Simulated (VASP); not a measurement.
Write the native input for VASP 6.6.1 that does the following.

- Task: single point
- Functional: PBE
- Potentials or basis: VASP PAW PBE potentials, release 64 (Ba_sv, Cd, Cl)
- Cutoff: 500 eV
- k mesh: 2 × 2 × 2
- Occupations: gaussian, width 0.15 eV
- Spin: no spin polarisation
- Dipole correction: no
- Further INCAR settings: ALGO = Normal; EDIFF = 1e-06; NBANDS = 34

The structure of BaCdCl4 lies in POSCAR:

```
BaCdCl4
1.0
    4.9003049018      0.0000000000      0.0000000000
    0.0000000000      4.9003049018      0.0000000000
    0.0000000000      0.0000000000      7.1445699432
Ba Cd Cl
1 1 4
Direct
    0.0000000000      0.0000000000      0.0000000000
    0.5000000000      0.5000000000      0.5000000000
    0.5000000000      0.0000000000      0.7276186254
    0.0000000000      0.5000000000      0.2723813746
    0.5000000000      0.0000000000      0.2723813746
    0.0000000000      0.5000000000      0.7276186254
```

The cell was generated, and may not be a known phase.

One way to write it, as run:

INCAR

```
ALGO = Normal
EDIFF = 1E-6
ENCUT = 500
GGA = PE
GGA_COMPAT = F
ISIF = 2
ISMEAR = 0
LASPH = T
LCHARG = F
LREAL = F
LWAVE = F
NBANDS = 34
NELM = 120
PREC = Accurate
SIGMA = 0.15
```

KPOINTS

```
k-points
0
Gamma
  2 2 2
```

Potentials or basis: VASP PAW PBE potentials, release 64 (Ba_sv, Cd, Cl).

Launch:

```sh
$ cat potpaw_PBE.64/Ba_sv/POTCAR potpaw_PBE.64/Cd/POTCAR potpaw_PBE.64/Cl/POTCAR > POTCAR
$ mpirun -np 1 vasp_std > vasp.out
```

Results of the run:

| Item | Value |
| --- | --- |
| Pressure | 0.4 GPa |
| Largest force | 0.079 eV/Å |
| Band gap on the k mesh | 1.78 eV (least direct gap 1.93 eV) |

Caveat: the k points lie up to 0.64 Å⁻¹ apart; spin-orbit coupling is left out, which moves the levels of the heavy elements.

Run time: 34 s on 1 thread of Intel Xeon 8481C, on a shared host, peak memory 0.26 GiB.
